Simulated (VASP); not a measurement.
Here is a VASP 6.6.1 calculation.

File INCAR:

```
PREC     = Accurate       # precision mode
ENCUT    = 500            # plane-wave cutoff, eV
EDIFF    = 1E-6           # SCF threshold, eV
ISMEAR   = 0              # smearing method
SIGMA    = 0.1            # smearing width, eV
LREAL    = False          # projectors in reciprocal space
LASPH    = True           # aspherical terms in the spheres
NELM     = 120            # most SCF steps
ALGO     = Normal         # electronic algorithm
ISIF     = 2              # what is computed and relaxed
LWAVE    = False          # write WAVECAR
LCHARG   = False          # write CHGCAR
GGA      = PE             # functional
NBANDS   = 16             # bands
GGA_COMPAT= False
```

The input KPOINTS:

```
regular mesh
0
Gamma
  6 6 4
```

POSCAR

```
Si
1.0
    2.0400052900     -3.5828101500      0.0000000000
    2.0400052900      3.5828101500      0.0000000000
    0.0000000000      0.0000000000      3.8632169500
Si
4
Direct
    0.7500000000      0.2500000000      0.3554073800
    0.2500000000      0.7500000000      0.6445926200
    0.0000000000      0.0000000000      0.0000000000
    0.5000000000      0.5000000000      0.0000000000
```

Potentials or basis: VASP PAW PBE potentials, release 64 (Si).

The run is started by

```console
$ cat potpaw_PBE.64/Si/POTCAR > POTCAR
$ mpirun -np 1 vasp_std > vasp.out
```

(1) What does it give for the band gap on the k mesh?

(2) Predict the pressure.

(3) Predict the largest force.

Answers

(1) zero (bands 8 and 9 overlap by 1.89 eV).

(2) 37.2 GPa.

(3) 1.596 eV/Å.

Caveat: the k points lie up to 0.41 Å⁻¹ apart, too coarse for converged energies and pressures of a metal; forces of over 1 eV/Å act on the atoms, so gaps and moduli don't describe the material at rest.

Timing: the PBE single point behind this (4 atoms in its input) took 16 s on one MPI rank of Intel Xeon 8481C. The host was shared with other jobs, which can slow a run.
